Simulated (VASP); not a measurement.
Input of a VASP 6.6.1 run:

Contents of INCAR:

```
ALGO = Normal
EDIFF = 1E-6
ENCUT = 500
GGA = PE
GGA_COMPAT = False
ISIF = 2
ISMEAR = 0
LASPH = True
LCHARG = True
LELF = True
LREAL = False
LVHAR = True
LWAVE = False
NBANDS = 40
NELM = 120
PREC = Accurate
SIGMA = 0.2
```

KPOINTS

```
k-points
0
Gamma
  3 3 3
```

POSCAR

```
Tl3B2As3
1.0
    5.8415880130      0.0000000000      0.0000000000
   -2.9207940065      5.0589636177      0.0000000000
    0.0000000000      0.0000000000      6.0040697080
Tl B As
3 2 3
Direct
    0.5000000000      0.0000000000      0.5948103774
    0.0000000000      0.5000000000      0.5948103774
    0.5000000000      0.5000000000      0.5948103774
    0.0000000000      0.0000000000      0.9648646367
    0.0000000000      0.0000000000      0.6945107281
    0.5000000000      0.0000000000      0.0972184676
    0.0000000000      0.5000000000      0.0972184676
    0.5000000000      0.5000000000      0.0972184676
```

Potentials or basis: VASP PAW PBE potentials, release 64 (Tl_d, B, As).

The run is started by

```sh
$ cat potpaw_PBE.64/Tl_d/POTCAR potpaw_PBE.64/B/POTCAR potpaw_PBE.64/As/POTCAR > POTCAR
$ mpirun -np 1 vasp_std > vasp.out
```

(1) Predict the largest force.

(2) Predict the band gap on the k mesh.

(3) What does it give for the pressure?

Results:

(1) 0.023 eV/Å.

(2) zero (bands 30 and 31 overlap by 1.24 eV).

(3) 0.0 GPa.

Caveat: the k points lie up to 0.41 Å⁻¹ apart, too coarse for converged energies and pressures of a metal; spin-orbit coupling is left out, which moves the levels of the heavy elements.

The PBE single point behind this (8 atoms in its input) took 64 s (wall time) on one MPI rank of Intel Xeon 8481C. The host was shared, so the time is rough.
